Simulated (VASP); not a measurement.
Runs of VASP 6.6.1 on V. The structure is that of space group P6_3/mmc (No. 194), or close to it. The cells are those of the table. This isn't the form of V at room conditions, which is bcc.

| cell | gap on the mesh (eV) | pressure (GPa) |
| --- | --- | --- |
| a = 2.595, b = 2.595, c = 9.401 Å, angles 90.0, 90.0, 120.0°, 4 atoms | none | 7.4 |
| a = 2.559, b = 2.559, c = 9.269 Å, angles 90.0, 90.0, 120.0°, 4 atoms | none | 16.0 |
| a = 2.631, b = 2.631, c = 9.530 Å, angles 90.0, 90.0, 120.0°, 4 atoms | none | 0.3 |
| a = 2.665, b = 2.665, c = 9.655 Å, angles 90.0, 90.0, 120.0°, 4 atoms | none | (a) |
| a = 2.699, b = 2.699, c = 9.777 Å, angles 90.0, 90.0, 120.0°, 4 atoms | none | -10.2 |
| a = 2.521, b = 2.521, c = 9.132 Å, angles 90.0, 90.0, 120.0°, 4 atoms | none | (b) |

Alike in all rows: task single point; level BLYP; potentials or basis VASP PAW PBE potentials, release 64 (V_sv); no spin polarisation; k mesh 15 × 15 × 4; cutoff (eV) 520; smearing fermi-dirac 0.1 eV.

**Question.** Fill in the values left out.

**Answer.** (a) -5.5; (b) 26.4.

Caveats: the PAW data sets were made with another functional, which shifts forces and pressure a little; the cell stands under pressure (at least some runs); the cell stands under tension (at least some runs).

A gap of «none» marks levels without a gap at the run's occupations.

Timing: 6 timed runs behind this (BLYP single point; inputs of 4 atoms) needed 3.1 to 4.5 min of wall time each (median 4.1 min), on one MPI rank of virtual AMD Turin. Launch command: `mpirun -np 1 vasp_std > vasp.out`. The hosts were shared with other jobs, which can slow a run.
